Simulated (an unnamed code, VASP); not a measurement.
**One calculation of In4SbAs3, two programs**

```
In Sb As
1.0
     4.47953    0.00000    0.00000
     0.00000    4.47953    0.00000
     0.00000    0.00000   12.46590
In Sb As
4 1 3
Direct
  0.50000 0.00000 0.86172
  0.00000 0.50000 0.13828
  0.50000 0.00000 0.37952
  0.00000 0.50000 0.62048
  0.00000 0.00000 0.00000
  0.50000 0.50000 0.25885
  0.00000 0.00000 0.50000
  0.50000 0.50000 0.74115
```

Alike in both runs: task relaxation of cell and atoms; functional PBE; k mesh 8 × 8 × 4; occupations gaussian, width 0.1 eV; no spin polarisation.

|  | VASP | unnamed code |
| --- | --- | --- |
| version | VASP 6.6.1 | unnamed code |
| potentials or method | VASP PAW PBE potentials, release 64 (In_d, Sb, As) | scalar-relativistic, plane waves, PAW |
| plane-wave cutoff (eV) | 600 | 420 |
| valence electrons in the cell | 72 | 112 |

|  | VASP | unnamed code | unnamed code less VASP |
| --- | --- | --- | --- |
| gap on the k mesh at the Fermi level, each at its own relaxed structure (eV) | none | none | - |
| relaxed volume (Å³/atom) | 31.27 | 31.25 | -0.018 |
| relaxed length of the cell vector where the two differ most in proportion (Å) | 4.458 | 4.456 | -0.0015 |

A gap of «none» marks a metal or a gap that the smearing closes. VASP's potentials hold 72 valence electrons a cell and the unnamed code's 112, so a difference there can come from the potentials and not from the codes.

Neither program's run includes spin-orbit coupling.

Cost of the runs:

- unnamed code: 6.2 min of wall time on 1 thread of an Arm Neoverse V2, started by `dft run input.yaml --threads 1 --pin off --max-ram 2560MiB --backend cpu --events-out ev --progress --plain --runs-dir out`.

Each run was timed once on a shared host, so it is rough. The unnamed code's time covers its whole relaxation, of 5 steps. The unnamed code was a development build. These times show the scale of the cost.
